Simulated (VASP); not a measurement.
Input of a VASP 6.6.1 run:

The input INCAR:

```
SYSTEM = Ga2AsP
PREC     = Accurate       ! precision mode
ENCUT    = 520            ! plane-wave cutoff, eV
EDIFF    = 1E-7           ! SCF threshold, eV
ISMEAR   = 0              ! smearing method
SIGMA    = 0.01           ! smearing width, eV
LREAL    = .FALSE.        ! projectors in reciprocal space
LASPH    = .TRUE.         ! aspherical terms in the spheres
NELM     = 100            ! most SCF steps
ALGO     = Normal         ! electronic algorithm
ISIF     = 2              ! what is computed and relaxed
LWAVE    = .FALSE.        ! write WAVECAR
LCHARG   = .FALSE.        ! write CHGCAR
GGA      = PE             ! functional
NBANDS   = 46             ! bands
```

The input KPOINTS:

```
regular mesh
0
G
  6 6 2
  0 0 0
```

File POSCAR:

```
Ga2AsP
1.0
    4.0570447105      0.0000000000      0.0000000000
    0.0000000000      4.0570447105      0.0000000000
    0.0000000000      0.0000000000     11.4521679626
P Ga As
2 4 2
Direct
    0.5000000000      0.0000000000      0.1203587626
    0.0000000000      0.5000000000      0.8796412374
    0.5000000000      0.5000000000      0.0000000000
    0.0000000000      0.0000000000      0.7593580544
    0.5000000000      0.5000000000      0.5000000000
    0.0000000000      0.0000000000      0.2406419456
    0.5000000000      0.0000000000      0.6296054517
    0.0000000000      0.5000000000      0.3703945483
```

Potentials or basis: VASP PAW PBE potentials, release 64 (P, Ga_d, As).

Launch:

```bash
$ cat potpaw_PBE.64/P/POTCAR potpaw_PBE.64/Ga_d/POTCAR potpaw_PBE.64/As/POTCAR > POTCAR
$ mpirun -np 1 vasp_std > vasp.out
```

Q: Predict the largest force.

A: 0.008 eV/Å.

Q: Estimate the band gap on the k mesh.

A: 0.37 eV.

Q: Estimate the pressure.

A: -3.4 GPa.

Forces on the atoms (eV/Å):
```
P    0.000  0.000 -0.008
P    0.000  0.000  0.008
Ga   0.000  0.000  0.000
Ga   0.000  0.000 -0.002
Ga   0.000  0.000  0.000
Ga   0.000  0.000  0.002
As   0.000  0.000  0.007
As   0.000  0.000 -0.007
```

Caveat: the cell stands under tension.

Time and hardware: the PBE single point behind this (8 atoms in its input) needed 1.8 min (wall time) on one MPI rank of Intel Xeon 6975P-C (Granite Rapids). The host was shared with other jobs, which can slow a run.
